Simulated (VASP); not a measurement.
# MgB2 in VASP: single point with PBE

Aim: the single point of MgB2 with PBE.

All numbers are computed with VASP 6.6.1; they aren't measurements. Logs are shortened: lines on timing, memory, paths and dates and some standing lists are left out, and cuts for length are marked.

### Step 1. The cell of the first run

The cell holds a slab with vacuum, 3 atoms: a = 3.078 Å, b = 3.542 Å, c = 12.922 Å, α = 90.00°, β = 90.00°, γ = 89.37°.

### Step 2. Single point, PBE

Input file INCAR:

```
SYSTEM = MgB2
  ALGO = Normal
  EDIFF = 1E-6
  ENCUT = 520
  GGA = PE
  GGA_COMPAT = .False.
  ISIF = 2
  ISMEAR = -5
  LASPH = .True.
  LCHARG = .False.
  LREAL = .False.
  LWAVE = .False.
  NBANDS = 11
  NELM = 120
  NELMDL = -8
  PREC = Accurate
  SIGMA = 0.1
```

Input file KPOINTS:

```
Automatic mesh
0
Gamma
  6 5 1
  0.5 0.5 0
```

Input file POSCAR:

```
MgB2
1.0
   -3.0779110000      0.0000000000      0.0000000000
   -0.0388630000      3.5418430000      0.0000000000
    0.0000000000      0.0000000000    -12.9222340000
Mg B
1 2
Direct
    0.4447250000      0.0029570000      0.8298540000
    0.9182260000      0.5084020000      0.8953920000
    0.4295780000      0.5072390000      0.9637190000
```

Potentials or basis: VASP PAW PBE potentials, release 64 (Mg, B).

The run is started by

```
$ cat potpaw_PBE.64/Mg/POTCAR potpaw_PBE.64/B/POTCAR > POTCAR
$ mpirun -np 1 vasp_std > vasp.out
```

OUTCAR:

```text
SYSTEM = MgB2
   EDIFF = 1E-6
   ENCUT = 520
   GGA = PE
   ISIF = 2
   ISMEAR = -5
   LASPH = .True.
   LREAL = .False.
   NELM = 120
   NELMDL = -8
   PREC = Accurate

 ion  position               nearest neighbor table
   1  0.445  0.003  0.830-   2 2.42   3 2.47   2 2.47   3 2.49   2 2.54   2 2.55
   2  0.918  0.508  0.895-   3 1.74   3 1.80   1 2.42   1 2.47   1 2.54   1 2.55
   3  0.430  0.507  0.964-   2 1.74   2 1.80   1 2.47   1 2.49

  LATTYP: Found a simple monoclinic cell.
 ALAT       =     3.0779110000
 B/A-ratio  =     4.1983780558
 C/A-ratio  =     1.1507987744
 COS(beta)  =    -0.0109718756

  Lattice vectors:

 A1 = (  -3.0779110000,   0.0000000000,   0.0000000000)
 A2 = (   0.0000000000,   0.0000000000, -12.9222340000)
 A3 = (   0.0388630000,  -3.5418430000,   0.0000000000)

Analysis of symmetry for initial positions (statically):
=====================================================================
 Subroutine PRICEL returns:
 Original cell was already a primitive cell.

 Routine SETGRP: Setting up the symmetry group for a
 simple monoclinic supercell.

 Subroutine GETGRP returns: Found  1 space group operations
 (whereof  1 operations were pure point group operations)
 out of a pool of  4 trial point group operations.

The static configuration has the point symmetry C_1 .

Analysis of symmetry for dynamics (positions and initial velocities):
=====================================================================
 Subroutine PRICEL returns:
 Original cell was already a primitive cell.

 Routine SETGRP: Setting up the symmetry group for a
 simple monoclinic supercell.

 Subroutine GETGRP returns: Found  1 space group operations
 (whereof  1 operations were pure point group operations)
 out of a pool of  4 trial point group operations.

The dynamic configuration has the point symmetry C_1 .

 Subroutine INISYM returns: Found  1 space group operations
 (whereof  1 operations are pure point group operations),
 and found     1 'primitive' translations

----------------------------------------------------------------------------------------

                                     Primitive cell

  volume of cell :     140.8714

  direct lattice vectors                    reciprocal lattice vectors
    -3.077911000  0.000000000  0.000000000    -0.324895684 -0.003564930  0.000000000
    -0.038863000  3.541843000  0.000000000     0.000000000  0.282338884  0.000000000
     0.000000000  0.000000000-12.922234000     0.000000000  0.000000000 -0.077386000

  length of vectors
     3.077911000  3.542056206 12.922234000     0.324915242  0.282338884  0.077386000

  position of ions in fractional coordinates (direct lattice)
     0.444725000  0.002957000  0.829854000
     0.918226000  0.508402000  0.895392000
     0.429578000  0.507239000  0.963719000

  ion indices of the primitive-cell ions
   primitive index   ion index
                 1           1
                 2           2
                 3           3

----------------------------------------------------------------------------------------

 KPOINTS: Automatic mesh

Automatic generation of k-mesh.
 Grid dimensions read from file:
 generate k-points for:    6    5    1

 Generating k-lattice:

  Cartesian coordinates                     Fractional coordinates (reciprocal lattice)
    -0.054149281 -0.000594155  0.000000000     0.166666667  0.000000000  0.000000000
     0.000000000  0.056467777  0.000000000     0.000000000  0.200000000  0.000000000
     0.000000000  0.000000000 -0.077386000     0.000000000  0.000000000  1.000000000

  Length of vectors
     0.054152540  0.056467777  0.077386000

  Shift w.r.t. Gamma in fractional coordinates (k-lattice)
     0.500000000  0.500000000  0.000000000

 TETIRR: Found     86 inequivalent tetrahedra from      180

 Subroutine IBZKPT returns following result:
 ===========================================

 Found     15 irreducible k-points:

 Following reciprocal coordinates:
            Coordinates               Weight
  0.083333  0.100000  0.000000      2.000000
  0.250000  0.100000  0.000000      2.000000
  0.416667  0.100000  0.000000      2.000000
 -0.416667  0.100000  0.000000      2.000000
 -0.250000  0.100000  0.000000      2.000000
 -0.083333  0.100000  0.000000      2.000000
  0.083333  0.300000  0.000000      2.000000
  0.250000  0.300000  0.000000      2.000000
  0.416667  0.300000  0.000000      2.000000
 -0.416667  0.300000  0.000000      2.000000
 -0.250000  0.300000  0.000000      2.000000
 -0.083333  0.300000  0.000000      2.000000
  0.083333  0.500000  0.000000      2.000000
  0.250000  0.500000  0.000000      2.000000
  0.416667  0.500000  0.000000      2.000000
   k-points           NKPTS =     15   k-points in BZ     NKDIM =     15   number of bands    NBANDS=     11
   number of dos      NEDOS =    301   number of ions     NIONS =      3
   total plane-waves  NPLWV =  64512
   dimension x,y,z NGX =    24 NGY =   28 NGZ =   96
   dimension x,y,z NGXF=    48 NGYF=   56 NGZF=  192
   ions per type =               1   2
   NGX,Y,Z   is equivalent  to a cutoff of  12.96, 13.14, 12.35 a.u.
   NGXF,Y,Z  is equivalent  to a cutoff of  25.93, 26.28, 24.70 a.u.
 SYSTEM =  MgB2
   PREC   = accura    normal or accurate (medium, high low for compatibility)
   ISTART =      0    job   : 0-new  1-cont  2-samecut
   ICHARG =      2    charge: 1-file 2-atom 10-const
   ISPIN  =      1    spin polarized calculation?
   LNONCOLLINEAR =      F non collinear calculations
   LSORBIT =      F    spin-orbit coupling
   LASPH  =      T    aspherical Exc in radial PAW
   ENCUT  =  520.0 eV  38.22 Ry    6.18 a.u.   5.72  6.59 24.03*2*pi/ulx,y,z
   NELM   =    120;   NELMIN=  2; NELMDL= -8     # of ELM steps
   EDIFF  = 0.1E-05   stopping-criterion for ELM
   LREAL  =      F    real-space projection
   EDIFFG = 0.1E-04   stopping-criterion for IOM
   NSW    =      0    number of steps for IOM
   IBRION =     -1    ionic relax: 0-MD 1-quasi-New 2-CG
   NFREE  =      0    steps in history (QN), initial steepest desc. (CG)
   ISIF   =      2    stress and relaxation
   ISYM   =      2    0-nonsym 1-usesym 2-fastsym
   POTIM  = 0.5000    time-step for ionic-motion
   TEBEG  =    0.0;   TEEND  =   0.0 temperature during run
   PSTRESS=    0.0 pullay stress
   NELECT =       8.0000    total number of electrons
   NUPDOWN=      -1.0000    fix difference up-down
   EMIN   =  10.00;   EMAX   =-10.00  energy-range for DOS
   EFERMI =   0.00;   METHOD = LEGACY
   ISMEAR =    -5;   SIGMA  =   0.10  broadening in eV -4-tet -1-fermi 0-gaus
   EFERMI_NEDOS =   21; number of points for ismear=-14 and -15
   IALGO  =     38    algorithm
   IMIX   =      4    mixing-type and parameters
     AMIX     =   0.40;   BMIX     =  1.00
     AMIX_MAG =   1.60;   BMIX_MAG =  1.00
  volume/ion in A,a.u.               =      46.96       316.88
  Fermi-wavevector in a.u.,A,eV,Ry     =   0.629261  1.189130  5.387483  0.395969
  Thomas-Fermi vector in A             =   1.691489
   LORBIT       =      0    0 simple, 1 ext, 2 COOP (PROOUT), +10 PAW based schemes
   GGA     = PE    functional components
   LHFCALC =     F    Hartree Fock is set to
   AEXX    =    0.0000 exact exchange contribution
   IVDW    =     0    specifies the selected vdW correction
   LEPSILON=     F    determine dielectric tensor
   LRPA    =     F    only Hartree local field effects (RPA)
 non-spin polarized calculation
 Fermi weights with tetrahedron method with Bloechl corrections
  energy-cutoff  :      520.00
  volume of cell :      140.87
 maximum number of plane-waves:      3822
   NGX = 11   NGY = 13   NGZ = 49

 number of electron       8.0000000 magnetization

 Free energy of the ion-electron system (eV)
  ---------------------------------------------------
  ext. energy  EPLUGINS =         0.00000000
  ---------------------------------------------------
  free energy    TOTEN  =       -11.69353137 eV

  energy without entropy =      -11.69353137  energy(sigma->0) =      -11.69353137

 E-fermi :  -1.7313     XC(G=0):  -3.9753

 val. band max:       -1.8522254015   @ k =  -0.0833   0.1000   0.0000
 cond. band min:      -1.5977934119   @ k =   0.4167   0.5000   0.0000
 fundamental gap:      0.2544319896
 Fermi energy:        -1.7313225278

 k-point     1 :       0.0833    0.1000    0.0000
  band No.  band energies     occupation
      1     -11.4259      2.00000
      2      -5.7591      2.00000
      3      -2.9058      2.00000
      4      -2.7141      2.00000
      5      -1.8568      1.24969
      6       0.8337      0.00000
      7       1.9753      0.00000
      8       3.1290      0.00000
      9       3.6873      0.00000
     10       4.3759      0.00000
     11       5.2196      0.00000

 k-point     2 :       0.2500    0.1000    0.0000
  band No.  band energies     occupation
      1     -10.7520      2.00000
      2      -5.1897      2.00000
      3      -4.8476      2.00000
      4      -2.1254      2.02000
      5      -1.2095     -0.11693
      6       0.6911      0.00000
      7       2.6838      0.00000
      8       2.9224      0.00000
      9       3.4361      0.00000
     10       4.7271      0.00000
     11       5.4187      0.00000

 k-point     3 :       0.4167    0.1000    0.0000
  band No.  band energies     occupation
      1      -9.4441      2.00000
      2      -7.3974      2.00000
      3      -3.6426      2.00000
      4      -1.5608      0.91711
      5      -0.5460      0.00000
      6       0.3298      0.00000
      7       1.2934      0.00000
      8       3.0697      0.00000
      9       4.4421      0.00000
     10       4.8314      0.00000
     11       5.9951      0.00000

 k-point     4 :      -0.4167    0.1000    0.0000
  band No.  band energies     occupation
      1      -9.4316      2.00000
      2      -7.4124      2.00000
      3      -3.6303      2.00000
      4      -1.5759      0.79381
      5      -0.6238      0.00000
      6       0.3468      0.00000
      7       1.3761      0.00000
      8       3.0575      0.00000
      9       4.4586      0.00000
     10       4.8488      0.00000
     11       6.0240      0.00000

 k-point     5 :      -0.2500    0.1000    0.0000
  band No.  band energies     occupation
      1     -10.7434      2.00000
      2      -5.1938      2.00000
      3      -4.8491      2.00000
      4      -2.1772      2.07647
      5      -1.2000     -0.03932
      6       0.6863      0.00000
      7       2.6889      0.00000
      8       2.9620      0.00000
      9       3.4386      0.00000
     10       4.7688      0.00000
     11       5.4078      0.00000
[... 85 lines left out ...]
 k-point    12 :      -0.0833    0.3000    0.0000
  band No.  band energies     occupation
      1     -10.9124      2.00000
      2      -5.4359      2.00000
      3      -4.6637      2.00000
      4      -2.6061      2.00000
      5      -1.3524     -0.02897
      6       0.5997      0.00000
      7       1.7093      0.00000
      8       3.0952      0.00000
      9       3.8438      0.00000
     10       4.9650      0.00000
     11       5.9388      0.00000

 k-point    13 :       0.0833    0.5000    0.0000
  band No.  band energies     occupation
      1     -10.4847      2.00000
      2      -6.2077      2.00000
      3      -4.3613      2.00000
      4      -2.4867      2.00000
      5      -1.4805      0.00000
      6       0.1380      0.00000
      7       2.0935      0.00000
      8       3.1197      0.00000
      9       4.7067      0.00000
     10       4.9022      0.00000
     11       5.2026      0.00000

 k-point    14 :       0.2500    0.5000    0.0000
  band No.  band energies     occupation
      1      -9.8649      2.00000
      2      -5.3950      2.00000
      3      -4.5279      2.00000
      4      -3.6975      2.00000
      5      -0.8744      0.00000
      6       0.3114      0.00000
      7       1.5148      0.00000
      8       2.8922      0.00000
      9       4.7392      0.00000
     10       5.3665      0.00000
     11       5.8092      0.00000

 k-point    15 :       0.4167    0.5000    0.0000
  band No.  band energies     occupation
      1      -8.6688      2.00000
      2      -6.7141      2.00000
      3      -3.8616      2.00000
      4      -2.4588      2.00000
      5      -1.5978      0.00000
      6      -0.6595      0.00000
      7       1.5266      0.00000
      8       3.0171      0.00000
      9       3.8471      0.00000
     10       5.9297      0.00000
     11       6.1359      0.00000

------------------------ aborting loop because EDIFF is reached ----------------------------------------

  FORCE on cell =-STRESS in cart. coord.  units (eV):
  Direction    XX          YY          ZZ          XY          YZ          ZX
  --------------------------------------------------------------------------------------
  -------------------------------------------------------------------------------------
  Total       -2.6199562      0.0628651     -4.9317296      0.1243604      0.0776456     -0.0711238
  in kB      -29.7976248      0.7149860    -56.0901848      1.4143917      0.8830891     -0.8089144
  external PRESSURE =     -28.3909412 kB  Pullay stress =       0.0000000 kB

 VOLUME and BASIS-vectors are now :
 -----------------------------------------------------------------------------
  energy-cutoff  :      520.00
  volume of cell :      140.87
      direct lattice vectors                 reciprocal lattice vectors
    -3.077911000  0.000000000  0.000000000    -0.324895684 -0.003564930  0.000000000
    -0.038863000  3.541843000  0.000000000     0.000000000  0.282338884  0.000000000
     0.000000000  0.000000000-12.922234000     0.000000000  0.000000000 -0.077386000

 POSITION                                       TOTAL-FORCE (eV/Angst)
 -----------------------------------------------------------------------------------
     -1.36894      0.01047    -10.72357         0.213873      0.087239     -1.046195
     -2.84598      1.80068    -11.57046        -0.499838     -0.083031     -3.491308
     -1.34192      1.79656    -12.45340         0.285965     -0.004208      4.537503
 -----------------------------------------------------------------------------------
    total drift:                               -0.000001      0.000011     -0.000152

  FREE ENERGIE OF THE ION-ELECTRON SYSTEM (eV)
  ---------------------------------------------------
  free  energy   TOTEN  =       -11.6935313727 eV

  energy  without entropy=      -11.6935313727  energy(sigma->0) =      -11.69353137
```

Wall time 28 s (1 thread of Intel Xeon 8481C, shared host); peak memory 0.24 GiB.

Results:

```
Free energy            : -11.6935 eV
Largest force          : 4.547 eV/Å
Band gap on the k mesh : zero (bands 4 and 5 overlap by 0.30 eV)
```

Forces in eV/Å, atoms in the order of the input:
```
Mg   0.214  0.087 -1.046
B   -0.500 -0.083 -3.491
B    0.286 -0.004  4.538
```

Levels at points of the mesh, in eV from the Fermi level:
```
           k point  band 1  band 2  band 3  band 4  band 5  band 6  band 7  band 8  band 9
(0.08, 0.10, 0.00)   -9.69   -4.03   -1.17   -0.98   -0.13    2.57    3.71    4.86    5.42
```

Caveat: there is no dipole correction, which matters where the two faces differ; tetrahedron occupations give inexact forces and stress in metals.

The gap in the log of VASP goes by the Fermi energy; the results here count the filled bands.